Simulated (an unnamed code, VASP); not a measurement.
**WS2 in VASP and in the unnamed code**

File INCAR:

```
SYSTEM = WS2
PREC = Accurate ; ENCUT = 520
EDIFF = 1E-6 ; ISMEAR = -1
SIGMA = 0.03 ; LREAL = .False.
LASPH = .True. ; NELM = 100
ALGO = Normal ; ISIF = 2
LWAVE = .False. ; LCHARG = .True.
GGA = PS ; LELF = .True.
LVHAR = .True. ; NBANDS = 20
```

KPOINTS

```
Automatic mesh
0
Gamma
  15 15 15
  0 0 0
```

Contents of POSCAR:

```
WS2
1.0
    1.5790003843      0.9116362969      6.1633300000
   -1.5790003843      0.9116362969      6.1633300000
    0.0000000000     -1.8232725938      6.1633300000
W S
1 2
Direct
    0.0000000000      0.0000000000      0.0000000000
    0.7503000000      0.7503000000      0.7503000000
    0.5810000000      0.5810000000      0.5810000000
```

Input for the unnamed code:

```yaml
crystal:
  lattice:
    - [1.5790003843, 0.9116362969, 6.16333]
    - [-1.5790003843, 0.9116362969, 6.16333]
    - [0.0, -1.8232725938, 6.16333]
  atoms:
    - { symbol: W, position: [0.0, 0.0, 0.0] }
    - { symbol: S, position: [0.7503, 0.7503, 0.7503] }
    - { symbol: S, position: [0.581, 0.581, 0.581] }
kpoints:
  mp_grid: { grid: [15, 15, 15] }
  band_path:
    path:
      - [0.0, 0.0, 0.0]
      - [0.5, 0.5, 0.5]
      - [0.8187478403, 0.1812521597, 0.5]
      - [0.5, -0.1812521597, 0.1812521597]
      - [0.5, 0.0, 0.0]
      - [0.0, 0.0, 0.0]
      - [0.3406260799, -0.3406260799, 0.0]
      - [0.6593739201, 0.0, 0.3406260799]
      - [0.5, 0.0, 0.5]
    npoints: 14
scf:
  occupations: { method: fermi_dirac, width: 0.03 }
hamiltonian:
  xc: pbesol
  pseudopotentials: { kind: all_electron, lapw: { basis_error: 0.001 } }
output:
  forces: true
  stress: true
  eigenvalues: true
  populations: true
  dos: { projected: true, de: 0.2, e_range: [-14, 8] }
```

Alike in both runs: task single point; functional PBEsol; k mesh 15 × 15 × 15; occupations fermi-dirac, width 0.03 eV; no spin polarisation.

|  | VASP | unnamed code |
| --- | --- | --- |
| version | VASP 6.6.1 | unnamed code |
| potentials or method | VASP PAW PBE potentials, release 64 (W_sv, S), cutoff 520 eV | all-electron LAPW, scalar-relativistic |

```tsv
	VASP	unnamed code	unnamed code less VASP
pressure (GPa)	-0.5	-0.6	-0.07
traceless stress, the component that is largest in VASP (GPa)	0.72	0.67	-0.045
rms of the force components (eV/Å)	0.247	0.247	0.0000
```

VASP's potentials were made for PBE, not for PBEsol. Atom by atom the forces differ by 0.009 eV/Å (rms over components). The unnamed code ran all-electron here, and VASP with PAW potentials.

Neither program's run includes spin-orbit coupling.

Time and hardware:

|  | VASP | unnamed code |
| --- | --- | --- |
| wall time | not given | 7.3 min |
| run on | 1 core | 1 thread |
| processor | Intel Xeon 8259CL | Arm Neoverse V2 |
| launch command | `mpirun -np 1 vasp_std > vasp.out` | `dft run input.yaml --threads 1 --pin off --max-ram 4096MiB --backend cpu --events-out ev --progress --plain --runs-dir out` |

Each time is that of a single run on a shared host, so it is rough. A run may also have computed things that aren't shown. The unnamed code was a development build. These times show the scale of the cost.
